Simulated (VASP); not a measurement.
Wanted: the native input for a VASP 6.6.1 run.

- Task: single point
- Functional: LDA
- Potentials or basis: VASP PAW LDA potentials, release 64 (Mn_pv, Se)
- Cutoff: 520 eV
- k mesh: 11 × 11 × 11
- Occupations: fermi-dirac, width 0.1 eV
- Spin: collinear spin, ferromagnetic start
- Starting moments: [4.0, 0.0] μB
- Hubbard terms: Mn d U = 6.0 eV
- Dipole correction: no
- Further INCAR settings: ALGO = Normal; EDIFF = 1e-07; NBANDS = 20

The structure of MnSe lies in POSCAR:

```
MnSe
1.0
    0.0000000000      2.7200000000      2.7200000000
    2.7200000000      0.0000000000      2.7200000000
    2.7200000000      2.7200000000      0.0000000000
Mn Se
1 1
Direct
    0.0000000000      0.0000000000      0.0000000000
    0.5000000000      0.5000000000      0.5000000000
```

One way to write it, as run:

INCAR

```
SYSTEM = MnSe
PREC     = Accurate       ! precision mode
ENCUT    = 520            ! plane-wave cutoff, eV
EDIFF    = 1E-7           ! SCF threshold, eV
ISMEAR   = -1             ! smearing method
SIGMA    = 0.1            ! smearing width, eV
LREAL    = .FALSE.        ! projectors in reciprocal space
LASPH    = .TRUE.         ! aspherical terms in the spheres
NELM     = 150            ! most SCF steps
ALGO     = Normal         ! electronic algorithm
ISIF     = 2              ! what is computed and relaxed
LWAVE    = .FALSE.        ! write WAVECAR
LCHARG   = .FALSE.        ! write CHGCAR
ISPIN    = 2              ! spin polarisation
MAGMOM   = 4 0            ! initial moments
LORBIT   = 11             ! projections on sites
LMAXMIX  = 4              ! l up to which the mixer works
LDAU     = .TRUE.         ! DFT+U
LDAUTYPE = 2            
LDAUL    = 2 -1           ! shell
LDAUU    = 6 0            ! U, eV
LDAUJ    = 0 0          
LDAUPRINT= 1            
NBANDS   = 20             ! bands
```

KPOINTS

```
Automatic mesh
0
G
  11 11 11
  0 0 0
```

Potentials or basis: VASP PAW LDA potentials, release 64 (Mn_pv, Se).

Run with:

```bash
$ cat potpaw_LDA.64/Mn_pv/POTCAR potpaw_LDA.64/Se/POTCAR > POTCAR
$ mpirun -np 1 vasp_std > vasp.out
```

Results of the run:

```yaml
Pressure: -0.6 GPa
Band_gap_on_the_k_mesh: 0.57 eV (least direct gap 2.06 eV)
Net_moment: 5.00 μB per cell
Site_moments: Mn +4.62; Se +0.07 μB
Valence_electrons_inside_the_program's_atomic_spheres: Mn 11.29; Se 3.93
```

Caveat: an odd mesh through Γ misses points on the zone boundary, where band edges can lie; a cell with one magnetic atom can't hold antiferromagnetic order, which such compounds often take.

Wall time 50 s on 1 thread of Intel(R) Xeon(R) Platinum 8559C (Emerald Rapids), with other jobs on the host, peak memory 0.2 GiB.
